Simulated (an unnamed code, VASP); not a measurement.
# One calculation of MoS2, two programs

Contents of INCAR:

```
SYSTEM = MoS2
  PREC = Accurate
  ENCUT = 600
  EDIFF = 1E-6
  ISMEAR = 0
  SIGMA = 0.02
  LREAL = .FALSE.
  LASPH = .TRUE.
  NELM = 100
  ALGO = Normal
  ISIF = 3
  LWAVE = .FALSE.
  LCHARG = .FALSE.
  GGA = PE
  IBRION = 2
  NSW = 70
  EDIFFG = -0.005
```

Contents of KPOINTS:

```
regular mesh
0
G
  12 12 4
  0 0 0
```

The input POSCAR:

```
MoS2
1.0
    3.1491697115      0.0000000000      0.0000000000
   -1.5745848558      2.7272609710      0.0000000000
    0.0000000000      0.0000000000     12.0898517008
Mo S
2 4
Direct
    0.3333333333      0.6666666667      0.2500000000
    0.6666666667      0.3333333333      0.7500000000
    0.3333333333      0.6666666667      0.6204901692
    0.6666666667      0.3333333333      0.1204901692
    0.3333333333      0.6666666667      0.8795098308
    0.6666666667      0.3333333333      0.3795098308
```

Input for the unnamed code:

```yaml
crystal:
  lattice:
    - [3.1491697115, 0.0, 0.0]
    - [-1.5745848558, 2.727260971, 0.0]
    - [0.0, 0.0, 12.0898517008]
  atoms:
    - { symbol: Mo, position: [0.3333333333, 0.6666666667, 0.25] }
    - { symbol: Mo, position: [0.6666666667, 0.3333333333, 0.75] }
    - { symbol: S, position: [0.3333333333, 0.6666666667, 0.6204901692] }
    - { symbol: S, position: [0.6666666667, 0.3333333333, 0.1204901692] }
    - { symbol: S, position: [0.3333333333, 0.6666666667, 0.8795098308] }
    - { symbol: S, position: [0.6666666667, 0.3333333333, 0.3795098308] }
basis:
  ecutwfc: 420
kpoints:
  mp_grid: { grid: [12, 12, 4] }
hamiltonian:
  xc: pbe
scf:
  occupations: { method: gaussian, width: 0.02 }
output:
  forces: true
  stress: true
  eigenvalues: true
relax:
  adjacent_minimum: "off"
  f_tol: 0.005
  max_steps: 50
  cell: { stress_tol: 0.05 }
```

Alike in both runs: task relaxation of cell and atoms; functional PBE; k mesh 12 × 12 × 4; occupations gaussian, width 0.02 eV; no spin polarisation.

```csv
,VASP,unnamed code
version,VASP 6.6.1,unnamed code
potentials or method,"VASP PAW PBE potentials, release 64 (Mo_sv, S), cutoff 600 eV","scalar-relativistic, plane waves, PAW"
valence electrons in the cell,52,52
```

|  | VASP | unnamed code | unnamed code less VASP |
| --- | --- | --- | --- |
| gap on the k mesh at the Fermi level, each at its own relaxed structure (eV) | 1.38 | 1.43 | +0.052 |
| relaxed volume (Å³/atom) | 20.74 | 21.54 | +0.794 |
| relaxed cell length with the largest relative difference (Å) | 14.171 | 14.707 | +0.5363 |

Noted on VASP's run: the volume moved by over 15 %.

Run times:

|  | unnamed code | VASP |
| --- | --- | --- |
| wall time | 91 s | not given |
| run on | 2 threads | 1 core |
| processor | Arm Neoverse V1 | Intel Xeon Platinum 8488C (Sapphire Rapids) |
| launch command | `dft run input.yaml --threads 2 --pin off --max-ram 5120MiB --backend cpu --events-out ev --progress --plain --runs-dir out` | `mpirun -np 1 vasp_std > vasp.out` |

Each time is that of a single run on a host shared with other jobs, which can slow it. The unnamed code's time covers its whole relaxation, of 15 steps. The unnamed code was a development build. These times show the scale of the cost.
